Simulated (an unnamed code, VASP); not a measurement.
**HfO2: VASP beside the unnamed code**

The input POSCAR:

```
HfO2
1.0
    0.0000000000      2.5291609878      2.6556190372
    2.5291609878      0.0000000000      2.6556190372
    2.5291609878      2.5291609878      0.0000000000
Hf O
1 2
Direct
    0.0000000000      0.0000000000      0.0000000000
    0.2500000000      0.2500000000      0.2500000000
    0.7500000000      0.7500000000      0.7500000000
```

File INCAR.step1:

```
SYSTEM = HfO2
  PREC = Accurate
  ENCUT = 520
  ISMEAR = 0
  SIGMA = 0.05
  LREAL = .False.
  LASPH = .True.
  NELM = 60
  NBANDS = 18
  GGA = PE
  ALGO = Normal
  EDIFF = 1E-4
  LWAVE = .True.
  LCHARG = .False.
```

Contents of INCAR.step2:

```
SYSTEM = HfO2
  PREC = Accurate
  ENCUT = 520
  EDIFF = 1E-7
  ISMEAR = 0
  SIGMA = 0.05
  LREAL = .False.
  LASPH = .True.
  NELM = 60
  ALGO = Normal
  ISIF = 2
  LWAVE = .False.
  LCHARG = .False.
  METAGGA = R2SCAN
  LMIXTAU = .True.
  NBANDS = 18
  ISTART = 1
```

KPOINTS

```
regular mesh
0
Gamma
  8 8 8
  0 0 0
```

Input for the unnamed code:

```yaml
crystal:
  lattice:
    - [0.0, 2.5291609878, 2.6556190372]
    - [2.5291609878, 0.0, 2.6556190372]
    - [2.5291609878, 2.5291609878, 0.0]
  atoms:
    - { symbol: Hf, position: [0.0, 0.0, 0.0] }
    - { symbol: O, position: [0.25, 0.25, 0.25] }
    - { symbol: O, position: [0.75, 0.75, 0.75] }
basis:
  ecutwfc: 500
kpoints:
  mp_grid: { grid: [8, 8, 8] }
hamiltonian:
  xc: r2scan
scf:
  occupations: { method: gaussian, width: 0.05 }
output:
  forces: true
  stress: true
  eigenvalues: true
```

Change from the starting cell: strain +0.000 along x and y, +0.050 along z, atoms carried along.

Alike in both runs: task single point; functional r2SCAN; k mesh 8 × 8 × 8; occupations gaussian, width 0.05 eV; no spin polarisation.

|  | VASP | unnamed code |
| --- | --- | --- |
| version | VASP 6.6.1 | unnamed code |
| potentials or method | VASP PAW PBE potentials, release 64 (Hf_pv, O) | scalar-relativistic, plane waves, PAW |
| plane-wave cutoff (eV) | 520 | 500 |
| valence electrons in the cell | 22 | 38 |

|  | VASP | unnamed code | unnamed code less VASP |
| --- | --- | --- | --- |
| gap on the k mesh at the Fermi level (eV) | 3.73 | 3.74 | +0.011 |
| least direct gap on the mesh (eV) | 3.87 | 3.87 | +0.005 |
| pressure (GPa) | -15.3 | -11.8 | +3.49 |
| traceless stress, the component that is largest in VASP (GPa) | -15.43 | -15.19 | +0.238 |

VASP's potentials were made for PBE, not for r2SCAN. The functional is the same, so the differences come from potentials, cutoffs and numerics. VASP's potentials hold 22 valence electrons a cell and the unnamed code's 38, so a difference there can come from the potentials and not from the codes.

Neither program's run includes spin-orbit coupling.

Time and hardware:

|  | VASP | unnamed code |
| --- | --- | --- |
| wall time | not given | 3.7 s |
| run on | 1 core | 2 threads |
| processor | Intel Xeon Platinum 8488C (Sapphire Rapids) | virtual AMD Turin (Zen 5) |
| launch command | `mpirun -np 1 vasp_std > vasp.out` | `dft run input.yaml --threads 2 --pin off --max-ram 5120MiB --backend cpu --events-out ev --progress --plain --runs-dir out` |

Each time is that of a single run on a shared host, so it is rough. A run may also have computed things that aren't shown. The unnamed code was a development build. These times show the scale of the cost.
